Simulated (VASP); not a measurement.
# MgO (flat sheet) in VASP: notebook

Runs on MgO (flat sheet). Level: PBE. Tasks: single point.

Everything below comes from runs of VASP 6.6.1. Logs are shortened: lines on timing, memory, paths and dates and some standing lists are left out, and cuts for length are marked.

## Step 1: The cell of the first run

The cell holds a slab with vacuum, 2 atoms: a = 3.370 Å, b = 3.370 Å, c = 18.000 Å, α = 90.00°, β = 90.00°, γ = 120.00°.

## Step 2: Single point, PBE

Contents of INCAR:

```
SYSTEM = MgO
  PREC = Accurate
  ENCUT = 520
  EDIFF = 1E-6
  ISMEAR = 0
  SIGMA = 0.02
  LREAL = .False.
  LASPH = .True.
  NELM = 120
  ALGO = Normal
  ISIF = 2
  LWAVE = .False.
  LCHARG = .False.
  LDIPOL = .True.
  IDIPOL = 3
  DIPOL = 0.5 0.5 0.500
  GGA = PE
  NBANDS = 11
  GGA_COMPAT = .False.
  NELMDL = -8
```

Contents of KPOINTS:

```
Automatic mesh
0
Gamma
  9 9 1
  0 0 0
```

Contents of POSCAR:

```
MgO
1.0
    3.3702240000      0.0000000000      0.0000000000
   -1.6851120000      2.9187000000      0.0000000000
    0.0000000000      0.0000000000     18.0000000000
Mg O
1 1
Direct
    0.3333333300      0.6666666700      0.5000000000
    0.6666666700      0.3333333300      0.5000000000
```

Potentials or basis: VASP PAW PBE potentials, release 64 (Mg, O).

The run is started by

```console
$ cat potpaw_PBE.64/Mg/POTCAR potpaw_PBE.64/O/POTCAR > POTCAR
$ mpirun -np 1 vasp_std > vasp.out
```

OUTCAR:

```text
SYSTEM = MgO
   PREC = Accurate
   ENCUT = 520
   EDIFF = 1E-6
   ISMEAR = 0
   LREAL = .False.
   LASPH = .True.
   NELM = 120
   ISIF = 2
   GGA = PE
   NELMDL = -8

 ion  position               nearest neighbor table
   1  0.333  0.667  0.500-   2 1.95   2 1.95   2 1.95
   2  0.667  0.333  0.500-   1 1.95   1 1.95   1 1.95

  LATTYP: Found a hexagonal cell.
 ALAT       =     3.3702240000
 C/A-ratio  =     5.3408912879

  Lattice vectors:

 A1 = (   3.3702240000,   0.0000000000,   0.0000000000)
 A2 = (  -1.6851120000,   2.9187000000,   0.0000000000)
 A3 = (   0.0000000000,   0.0000000000,  18.0000000000)

Analysis of symmetry for initial positions (statically):
=====================================================================
 Subroutine PRICEL returns:
 Original cell was already a primitive cell.

 Routine SETGRP: Setting up the symmetry group for a
 hexagonal supercell.

 Subroutine GETGRP returns: Found 12 space group operations
 (whereof 12 operations were pure point group operations)
 out of a pool of 24 trial point group operations.

The static configuration has the point symmetry D_3h.

Analysis of symmetry for dynamics (positions and initial velocities):
=====================================================================
 Subroutine PRICEL returns:
 Original cell was already a primitive cell.

 Routine SETGRP: Setting up the symmetry group for a
 hexagonal supercell.

 Subroutine GETGRP returns: Found 12 space group operations
 (whereof 12 operations were pure point group operations)
 out of a pool of 24 trial point group operations.

The dynamic configuration has the point symmetry D_3h.

 Subroutine INISYM returns: Found 12 space group operations
 (whereof 12 operations are pure point group operations),
 and found     1 'primitive' translations

----------------------------------------------------------------------------------------

                                     Primitive cell

  volume of cell :     177.0601

  direct lattice vectors                    reciprocal lattice vectors
     3.370224000  0.000000000  0.000000000     0.296716183  0.171309144  0.000000000
    -1.685112000  2.918700000  0.000000000     0.000000000  0.342618289  0.000000000
     0.000000000  0.000000000 18.000000000     0.000000000  0.000000000  0.055555556

  length of vectors
     3.370224000  3.370224346 18.000000000     0.342618324  0.342618289  0.055555556

  position of ions in fractional coordinates (direct lattice)
     0.333333330  0.666666670  0.500000000
     0.666666670  0.333333330  0.500000000

  ion indices of the primitive-cell ions
   primitive index   ion index
                 1           1
                 2           2

----------------------------------------------------------------------------------------

 KPOINTS: Automatic mesh

Automatic generation of k-mesh.
 Grid dimensions read from file:
 generate k-points for:    9    9    1

 Generating k-lattice:

  Cartesian coordinates                     Fractional coordinates (reciprocal lattice)
     0.032968465  0.019034349  0.000000000     0.111111111  0.000000000  0.000000000
     0.000000000  0.038068699  0.000000000     0.000000000  0.111111111  0.000000000
     0.000000000  0.000000000  0.055555556     0.000000000  0.000000000  1.000000000

  Length of vectors
     0.038068703  0.038068699  0.055555556

  Shift w.r.t. Gamma in fractional coordinates (k-lattice)
     0.000000000  0.000000000  0.000000000

 Subroutine IBZKPT returns following result:
 ===========================================

 Found     12 irreducible k-points:

 Following reciprocal coordinates:
            Coordinates               Weight
  0.000000  0.000000  0.000000      1.000000
  0.111111  0.000000  0.000000      6.000000
  0.222222  0.000000  0.000000      6.000000
  0.333333  0.000000  0.000000      6.000000
  0.444444  0.000000  0.000000      6.000000
  0.111111  0.111111  0.000000      6.000000
  0.222222  0.111111  0.000000     12.000000
  0.333333  0.111111  0.000000     12.000000
  0.444444  0.111111  0.000000      6.000000
  0.222222  0.222222  0.000000      6.000000
  0.333333  0.222222  0.000000     12.000000
  0.333333  0.333333  0.000000      2.000000
   k-points           NKPTS =     12   k-points in BZ     NKDIM =     12   number of bands    NBANDS=     11
   number of dos      NEDOS =    301   number of ions     NIONS =      2
   total plane-waves  NPLWV = 109760
   dimension x,y,z NGX =    28 NGY =   28 NGZ =  140
   dimension x,y,z NGXF=    56 NGYF=   56 NGZF=  280
   ions per type =               1   1
   NGX,Y,Z   is equivalent  to a cutoff of  13.81, 13.81, 12.93 a.u.
   NGXF,Y,Z  is equivalent  to a cutoff of  27.62, 27.62, 25.86 a.u.
 SYSTEM =  MgO
   PREC   = accura    normal or accurate (medium, high low for compatibility)
   ISTART =      0    job   : 0-new  1-cont  2-samecut
   ICHARG =      2    charge: 1-file 2-atom 10-const
   ISPIN  =      1    spin polarized calculation?
   LNONCOLLINEAR =      F non collinear calculations
   LSORBIT =      F    spin-orbit coupling
   LASPH  =      T    aspherical Exc in radial PAW
   ENCUT  =  520.0 eV  38.22 Ry    6.18 a.u.   6.27  6.27 33.47*2*pi/ulx,y,z
   NELM   =    120;   NELMIN=  2; NELMDL= -8     # of ELM steps
   EDIFF  = 0.1E-05   stopping-criterion for ELM
   LREAL  =      F    real-space projection
   EDIFFG = 0.1E-04   stopping-criterion for IOM
   NSW    =      0    number of steps for IOM
   IBRION =     -1    ionic relax: 0-MD 1-quasi-New 2-CG
   NFREE  =      0    steps in history (QN), initial steepest desc. (CG)
   ISIF   =      2    stress and relaxation
   ISYM   =      2    0-nonsym 1-usesym 2-fastsym
   POTIM  = 0.5000    time-step for ionic-motion
   TEBEG  =    0.0;   TEEND  =   0.0 temperature during run
   PSTRESS=    0.0 pullay stress
   NELECT =       8.0000    total number of electrons
   NUPDOWN=      -1.0000    fix difference up-down
   EMIN   =  10.00;   EMAX   =-10.00  energy-range for DOS
   EFERMI =   0.00;   METHOD = LEGACY
   ISMEAR =     0;   SIGMA  =   0.02  broadening in eV -4-tet -1-fermi 0-gaus
   EFERMI_NEDOS =   21; number of points for ismear=-14 and -15
   IALGO  =     38    algorithm
   IMIX   =      4    mixing-type and parameters
     AMIX     =   0.40;   BMIX     =  1.00
     AMIX_MAG =   1.60;   BMIX_MAG =  1.00
  volume/ion in A,a.u.               =      88.53       597.43
  Fermi-wavevector in a.u.,A,eV,Ry     =   0.583084  1.101869  4.625806  0.339987
  Thomas-Fermi vector in A             =   1.628244
   LORBIT       =      0    0 simple, 1 ext, 2 COOP (PROOUT), +10 PAW based schemes
   GGA     = PE    functional components
   LHFCALC =     F    Hartree Fock is set to
   AEXX    =    0.0000 exact exchange contribution
   IVDW    =     0    specifies the selected vdW correction
   LEPSILON=     F    determine dielectric tensor
   LRPA    =     F    only Hartree local field effects (RPA)
 non-spin polarized calculation
 Gauss-broadening in eV      SIGMA  =   0.02
  energy-cutoff  :      520.00
  volume of cell :      177.06
 maximum number of plane-waves:      4797
 NGX is ok and might be reduce to    28
   NGX = 13   NGY = 13   NGZ = 67

 dipolmoment           0.000000      0.000000     -0.000000 electrons x Angstroem

 number of electron       8.0000005 magnetization

 dipolmoment           0.000000      0.000000      0.000000 electrons x Angstroem

 Free energy of the ion-electron system (eV)
  ---------------------------------------------------
  ext. energy  EPLUGINS =         0.00000000
  ---------------------------------------------------
  free energy    TOTEN  =       -10.95071001 eV

  energy without entropy =      -10.95071001  energy(sigma->0) =      -10.95071001

 E-fermi :  -4.4299     XC(G=0):  -2.0440

 val. band max:       -4.5937249854   @ k =   0.3333   0.3333   0.0000
 cond. band min:      -1.3928606644   @ k =   0.0000   0.0000   0.0000
 fundamental gap:      3.2008643210
 Fermi energy:        -4.4299375281

 k-point     1 :       0.0000    0.0000    0.0000
  band No.  band energies     occupation
      1     -19.8702      2.00000
      2      -5.4838      2.00000
      3      -4.9707      2.00000
      4      -4.9707      2.00000
      5      -1.3929      0.00000
      6       0.3629      0.00000
      7       0.9215      0.00000
      8       1.9491      0.00000
      9       1.9776      0.00000
     10       4.1128      0.00000
     11       4.1135      0.00000

 k-point     2 :       0.1111    0.0000    0.0000
  band No.  band energies     occupation
      1     -19.8302      2.00000
      2      -5.4005      2.00000
      3      -5.2837      2.00000
      4      -4.9994      2.00000
      5      -1.0253      0.00000
      6       0.5298      0.00000
      7       1.1518      0.00000
      8       2.1579      0.00000
      9       2.1995      0.00000
     10       4.2715      0.00000
     11       4.3581      0.00000

 k-point     3 :       0.2222    0.0000    0.0000
  band No.  band energies     occupation
      1     -19.7272      2.00000
      2      -5.9193      2.00000
      3      -5.1797      2.00000
      4      -5.0708      2.00000
      5      -0.1543      0.00000
      6       1.0117      0.00000
      7       1.8276      0.00000
      8       2.6988      0.00000
      9       2.9141      0.00000
     10       4.7450      0.00000
     11       5.0402      0.00000

 k-point     4 :       0.3333    0.0000    0.0000
  band No.  band energies     occupation
      1     -19.6068      2.00000
      2      -6.4977      2.00000
      3      -5.1494      2.00000
      4      -4.9085      2.00000
      5       0.9991      0.00000
      6       1.7457      0.00000
      7       2.9225      0.00000
      8       3.5951      0.00000
      9       3.9998      0.00000
     10       5.3757      0.00000
     11       5.4413      0.00000

 k-point     5 :       0.4444    0.0000    0.0000
  band No.  band energies     occupation
      1     -19.5260      2.00000
      2      -6.8274      2.00000
      3      -5.1994      2.00000
      4      -4.7180      2.00000
      5       2.3395      0.00000
      6       2.5401      0.00000
      7       3.9225      0.00000
      8       4.4402      0.00000
      9       4.5418      0.00000
     10       5.4285      0.00000
     11       5.4389      0.00000

 k-point     6 :       0.1111    0.1111    0.0000
  band No.  band energies     occupation
      1     -19.7586      2.00000
      2      -5.7216      2.00000
      3      -5.2483      2.00000
      4      -5.0762      2.00000
      5      -0.4163      0.00000
      6       0.8547      0.00000
      7       1.6048      0.00000
      8       2.5189      0.00000
      9       2.6832      0.00000
     10       4.5898      0.00000
     11       4.8260      0.00000

 k-point     7 :       0.2222    0.1111    0.0000
  band No.  band energies     occupation
      1     -19.6467      2.00000
      2      -6.2532      2.00000
      3      -5.2132      2.00000
      4      -5.0008      2.00000
      5       0.5823      0.00000
      6       1.4686      0.00000
      7       2.4912      0.00000
      8       3.2442      0.00000
      9       3.5933      0.00000
     10       5.2181      0.00000
     11       5.5852      0.00000

 k-point     8 :       0.3333    0.1111    0.0000
  band No.  band energies     occupation
      1     -19.5456      2.00000
      2      -6.6472      2.00000
      3      -5.3357      2.00000
      4      -4.7668      2.00000
      5       1.8440      0.00000
      6       2.2834      0.00000
      7       3.7858      0.00000
      8       4.2968      0.00000
      9       4.6576      0.00000
     10       4.9865      0.00000
     11       5.6701      0.00000

 k-point     9 :       0.4444    0.1111    0.0000
  band No.  band energies     occupation
      1     -19.5050      2.00000
      2      -6.7900      2.00000
      3      -5.3841      2.00000
      4      -4.6697      2.00000
      5       2.8623      0.00000
      6       3.0816      0.00000
      7       3.5288      0.00000
      8       4.6337      0.00000
      9       5.4012      0.00000
     10       5.5262      0.00000
     11       5.9251      0.00000

 k-point    10 :       0.2222    0.2222    0.0000
  band No.  band energies     occupation
      1     -19.5537      2.00000
      2      -6.4829      2.00000
      3      -5.5057      2.00000
      4      -4.7876      2.00000
      5       1.6876      0.00000
      6       2.1887      0.00000
      7       3.5813      0.00000
      8       4.1674      0.00000
      9       4.6574      0.00000
     10       5.3318      0.00000
     11       5.9746      0.00000

 k-point    11 :       0.3333    0.2222    0.0000
  band No.  band energies     occupation
      1     -19.4921      2.00000
      2      -6.5586      2.00000
      3      -5.7603      2.00000
      4      -4.6425      2.00000
      5       3.0340      0.00000
      6       3.0579      0.00000
      7       4.3836      0.00000
      8       5.0150      0.00000
      9       5.0650      0.00000
     10       5.7047      0.00000
     11       5.9413      0.00000

 k-point    12 :       0.3333    0.3333    0.0000
  band No.  band energies     occupation
      1     -19.4709      2.00000
      2      -6.2491      2.00000
      3      -6.2093      2.00000
      4      -4.5937      2.00000
      5       3.7326      0.00000
      6       4.0006      0.00000
      7       4.2337      0.00000
      8       4.6295      0.00000
      9       5.4774      0.00000
     10       6.1721      0.00000
     11       6.6994      0.00000

------------------------ aborting loop because EDIFF is reached ----------------------------------------

 vacuum level on the upper side and lower side of the slab       (xc-potential included)        -0.094        -0.094

  FORCE on cell =-STRESS in cart. coord.  units (eV):
  Direction    XX          YY          ZZ          XY          YZ          ZX
  --------------------------------------------------------------------------------------
  -------------------------------------------------------------------------------------
  Total       -1.4889580     -1.4889584     -0.0216500      0.0000000      0.0000000      0.0000000
  in kB      -13.4732477    -13.4732514     -0.1959059      0.0000000      0.0000000      0.0000000
  external PRESSURE =      -9.0474683 kB  Pullay stress =       0.0000000 kB

 VOLUME and BASIS-vectors are now :
 -----------------------------------------------------------------------------
  energy-cutoff  :      520.00
  volume of cell :      177.06
      direct lattice vectors                 reciprocal lattice vectors
     3.370224000  0.000000000  0.000000000     0.296716183  0.171309144  0.000000000
    -1.685112000  2.918700000  0.000000000     0.000000000  0.342618289  0.000000000
     0.000000000  0.000000000 18.000000000     0.000000000  0.000000000  0.055555556

 POSITION                                       TOTAL-FORCE (eV/Angst)
 -----------------------------------------------------------------------------------
     -0.00000      1.94580      9.00000        -0.000000     -0.000000      0.000000
      1.68511      0.97290      9.00000         0.000000      0.000000      0.000000
 -----------------------------------------------------------------------------------
    total drift:                               -0.000022      0.000003      0.000000

  FREE ENERGIE OF THE ION-ELECTRON SYSTEM (eV)
  ---------------------------------------------------
  free  energy   TOTEN  =       -10.9507100085 eV

  energy  without entropy=      -10.9507100085  energy(sigma->0) =      -10.95071001

 vacuum level on the upper side and lower side of the slab         0.828         0.828
```

It took 40 s on 1 thread of Intel Xeon Platinum 8488C (Sapphire Rapids), shared host; peak memory 0.32 GiB.

Results:

```yaml
Free_energy: -10.9507 eV
Band_gap_on_the_k_mesh: 3.20 eV, indirect (least direct gap 3.58 eV)
```

## Step 3: Single point, PBE

This run uses another cell than the first one, of 112.34 Å³/atom, 1.269 times its volume.

Contents of INCAR:

```
  ALGO = Normal
  DIPOL = 0.5 0.5 0.378
  EDIFF = 1E-6
  ENCUT = 520
  GGA = PE
  GGA_COMPAT = F
  IDIPOL = 3
  ISIF = 2
  ISMEAR = 0
  ISYM = 0
  LASPH = T
  LCHARG = F
  LDIPOL = T
  LREAL = F
  LWAVE = F
  NBANDS = 11
  NELM = 120
  NELMDL = -8
  PREC = Accurate
  SIGMA = 0.02
```

Contents of KPOINTS:

```
k-points
0
Gamma
  9 9 1
```

Contents of POSCAR:

```
MgO
1.0
    3.3016095449      0.0000000000      0.0000000000
   -1.6508047724      2.8592777392      0.0000000000
    0.0000000000      0.0000000000     23.8000000000
Mg O
1 1
Direct
    0.3333333333      0.6666666667      0.3781512605
    0.6666666667      0.3333333333      0.3781512605
```

Potentials or basis: VASP PAW PBE potentials, release 64 (Mg, O).

The run is started by

```console
$ cat potpaw_PBE.64/Mg/POTCAR potpaw_PBE.64/O/POTCAR > POTCAR
$ mpirun -np 1 vasp_std > vasp.out
```

Wall time 2.4 min (1 thread of Intel Xeon Platinum 8488C (Sapphire Rapids), shared host); peak memory 0.41 GiB.

It converged, with:

```yaml
Free_energy: -10.9819 eV
Band_gap_on_the_k_mesh: 3.37 eV, indirect (least direct gap 3.70 eV)
```

Levels at points of the mesh, in eV from the valence-band top:
```
           k point  band 1  band 2  band 3  band 4  band 5  band 6  band 7  band 8
(0.00, 0.00, 0.00)  -15.34   -0.95   -0.33   -0.33    3.37    5.02    5.55    6.07
```
